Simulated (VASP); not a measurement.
# MgO in VASP: notebook, part 2 of 2

VASP 6.6.1. The steps go on from the part before.

**4. Single point, PBE+D3(BJ) (layers slid over each other)**

Contents of INCAR:

```
  ALGO = Normal
  DIPOL = 0.5 0.5 0.365
  EDIFF = 1E-6
  ENCUT = 520
  GGA = PE
  GGA_COMPAT = F
  IDIPOL = 3
  ISIF = 2
  ISMEAR = 0
  IVDW = 12
  LASPH = T
  LCHARG = F
  LDIPOL = T
  LREAL = F
  LWAVE = F
  NBANDS = 16
  NELM = 120
  NELMDL = -8
  PREC = Accurate
  SIGMA = 0.05
```

Contents of KPOINTS:

```
k-points
0
Gamma
  9 9 1
```

Contents of POSCAR:

```
MgO
1.0
    3.2945170974      0.0000000000      0.0000000000
   -1.6472585487      2.8531354995      0.0000000000
    0.0000000000      0.0000000000     17.5000000000
Mg O
2 2
Direct
    0.3333333333      0.6666666667      0.2571428571
    0.5555555556      0.4444444444      0.4725714286
    0.6666666667      0.3333333333      0.2571428571
    0.8888888889      0.1111111111      0.4725714286
```

Potentials or basis: VASP PAW PBE potentials, release 64 (Mg, O).

Run with:

```console
> cat potpaw_PBE.64/Mg/POTCAR potpaw_PBE.64/O/POTCAR > POTCAR
> mpirun -np 1 vasp_std > vasp.out
```

OUTCAR:

```text
EDIFF = 1E-6
   ENCUT = 520
   GGA = PE
   ISIF = 2
   ISMEAR = 0
   IVDW = 12
   LASPH = T
   LREAL = F
   NELM = 120
   NELMDL = -8
   PREC = Accurate
 IVDW          = 12

 ion  position               nearest neighbor table
   1  0.333  0.667  0.257-   3 1.90   3 1.90   3 1.90
   2  0.556  0.444  0.473-   4 1.90   4 1.90   4 1.90
   3  0.667  0.333  0.257-   1 1.90   1 1.90   1 1.90
   4  0.889  0.111  0.473-   2 1.90   2 1.90   2 1.90

  LATTYP: Found a hexagonal cell.
 ALAT       =     3.2945170974
 C/A-ratio  =     5.3118558753

  Lattice vectors:

 A1 = (   3.2945170974,   0.0000000000,   0.0000000000)
 A2 = (  -1.6472585487,   2.8531354995,   0.0000000000)
 A3 = (   0.0000000000,   0.0000000000,  17.5000000000)

Analysis of symmetry for initial positions (statically):
=====================================================================
 Subroutine PRICEL returns:
 Original cell was already a primitive cell.

 Routine SETGRP: Setting up the symmetry group for a
 hexagonal supercell.

 Subroutine GETGRP returns: Found  2 space group operations
 (whereof  2 operations were pure point group operations)
 out of a pool of 24 trial point group operations.

The static configuration has the point symmetry C_1h.

Analysis of symmetry for dynamics (positions and initial velocities):
=====================================================================
 Subroutine PRICEL returns:
 Original cell was already a primitive cell.

 Routine SETGRP: Setting up the symmetry group for a
 hexagonal supercell.

 Subroutine GETGRP returns: Found  2 space group operations
 (whereof  2 operations were pure point group operations)
 out of a pool of 24 trial point group operations.

The dynamic configuration has the point symmetry C_1h.

 Subroutine INISYM returns: Found  2 space group operations
 (whereof  2 operations are pure point group operations),
 and found     1 'primitive' translations

----------------------------------------------------------------------------------------

[... 126 lines left out ...]
 non-spin polarized calculation
 Gauss-broadening in eV      SIGMA  =   0.05
  energy-cutoff  :      520.00
  volume of cell :      164.49
 maximum number of plane-waves:      4470
 NGX is ok and might be reduce to    28
   NGX = 13   NGY = 13   NGZ = 65

 dipolmoment           0.000000      0.000000     -0.000001 electrons x Angstroem

 number of electron      15.9999997 magnetization

 dipolmoment           0.000000      0.000000      0.002530 electrons x Angstroem

 Free energy of the ion-electron system (eV)
  ---------------------------------------------------
  ext. energy  EPLUGINS =         0.00000000
  ---------------------------------------------------
  free energy    TOTEN  =       -21.99521248 eV

  energy without entropy =      -21.99521248  energy(sigma->0) =      -21.99521248

 E-fermi :  -3.3208     XC(G=0):  -3.7958

 val. band max:       -3.6025055622   @ k =   0.3333   0.3333   0.0000
 cond. band min:      -0.6550818573   @ k =   0.0000   0.0000   0.0000
 fundamental gap:      2.9474237049
 Fermi energy:        -3.3208478734

 k-point     1 :       0.0000    0.0000    0.0000
  band No.  band energies     occupation
      1     -19.0438      2.00000
      2     -18.9896      2.00000
      3      -4.9745      2.00000
      4      -4.3131      2.00000
      5      -4.0156      2.00000
      6      -4.0153      2.00000
[... 433 lines left out ...]
      3      -5.6856      2.00000
      4      -5.6266      2.00000
      5      -4.8396      2.00000
      6      -4.7742      2.00000
[... 8 lines left out ...]
     15       6.3553      0.00000
     16       6.7657      0.00000

 [... further k-points ...]

------------------------ aborting loop because EDIFF is reached ----------------------------------------

 vacuum level on the upper side and lower side of the slab       (xc-potential included)        -0.092        -0.136

 Edisp (eV)   -0.44911

 E8    (eV) :    -0.1825

  FORCE on cell =-STRESS in cart. coord.  units (eV):
  Direction    XX          YY          ZZ          XY          YZ          ZX
  --------------------------------------------------------------------------------------
  -------------------------------------------------------------------------------------
  Total      -0.06712    -0.15481    -0.51804    -0.07594    -0.10854     0.18800
  in kB      -0.65376    -1.50786    -5.04566    -0.73967    -1.05722     1.83116
  external pressure =       -2.40 kB  Pullay stress =        0.00 kB

 VOLUME and BASIS-vectors are now :
 -----------------------------------------------------------------------------
  energy-cutoff  :      520.00
  volume of cell :      164.49
      direct lattice vectors                 reciprocal lattice vectors
     3.294517097  0.000000000  0.000000000     0.303534621  0.175245795  0.000000000
    -1.647258549  2.853135500  0.000000000     0.000000000  0.350491591  0.000000000
     0.000000000  0.000000000 17.500000000     0.000000000  0.000000000  0.057142857

 POSITION                                       TOTAL-FORCE (eV/Angst)
 -----------------------------------------------------------------------------------
     -0.00000      1.90209      4.50000        -0.011514      0.006648      0.119714
      1.09817      1.26806      8.27000         0.036992     -0.021357     -0.137374
      1.64726      0.95105      4.50000        -0.038374      0.022155      0.004704
      2.74543      0.31702      8.27000         0.012896     -0.007445      0.012957
 -----------------------------------------------------------------------------------
    total drift:                               -0.000015      0.000009      0.000290

  FREE ENERGIE OF THE ION-ELECTRON SYSTEM (eV)
  ---------------------------------------------------
  free  energy   TOTEN  =       -22.4443242158 eV

  energy  without entropy=      -22.4443242158  energy(sigma->0) =      -22.44432422

 vacuum level on the upper side and lower side of the slab         1.805         1.760
```

OSZICAR:

```text
N       E                     dE             d eps       ncg     rms          rms(c)
DAV:   1     0.113750590195E+03    0.11375E+03   -0.57499E+03   800   0.743E+02
DAV:   2    -0.118062604306E+02   -0.12556E+03   -0.11353E+03  1256   0.177E+02
DAV:   3    -0.282305587929E+02   -0.16424E+02   -0.16316E+02   912   0.747E+01
DAV:   4    -0.284285909279E+02   -0.19803E+00   -0.19798E+00  1080   0.102E+01
[... 15 lines left out ...]
DAV:  20    -0.219951607646E+02   -0.47975E-04   -0.52520E-06   952   0.161E-02    0.287E-03
DAV:  21    -0.219952020198E+02   -0.41255E-04   -0.29160E-06   936   0.865E-03    0.952E-04
DAV:  22    -0.219952106009E+02   -0.85810E-05   -0.45259E-07   664   0.339E-03    0.328E-04
DAV:  23    -0.219952123829E+02   -0.17820E-05   -0.11369E-07   736   0.141E-03    0.371E-04
DAV:  24    -0.219952124828E+02   -0.99954E-07   -0.21448E-08   728   0.705E-04
   1 F= -.22444324E+02 E0= -.22444324E+02  d E =-.123469E-16
```

Wall time 4.4 min (1 thread of Intel Xeon 8481C, shared host); peak memory 0.34 GiB.

Results:

| Property | Result |
| --- | --- |
| Free energy | -22.4443 eV |
| Largest force | 0.144 eV/Å |
| Band gap on the k mesh | 2.95 eV (least direct gap 3.31 eV) |
| Dispersion energy per atom | -0.112 eV |

Forces in eV/Å, atoms in the order of the input:
```
Mg  -0.012  0.007  0.120
Mg   0.037 -0.021 -0.137
O   -0.038  0.022  0.005
O    0.013 -0.007  0.013
```

Levels at points of the mesh, in eV from the valence-band top:
```tsv
k point	band 6	band 7	band 8	band 9	band 10	band 11
(0.00, 0.00, 0.00)	-0.41	-0.37	-0.37	2.95	4.11	5.12
```

Caveat: the cell differs from its parent crystal (layers slid over each other).

**5. The runs side by side**

```csv
cell,gap on the mesh (eV),largest force (eV/Å)
"as given, atomic positions A",2.97,0.16
"as given, atomic positions B",3.04,0.06
"as given, atomic positions C",2.95,0.14
```

Alike in all rows: task single point; level PBE+D3(BJ); potentials or basis VASP PAW PBE potentials, release 64 (Mg, O); no spin polarisation; k mesh 9 × 9 × 1; cutoff (eV) 520; smearing gaussian 0.05 eV.

Absolute energies hang on the potentials; compare differences alone.
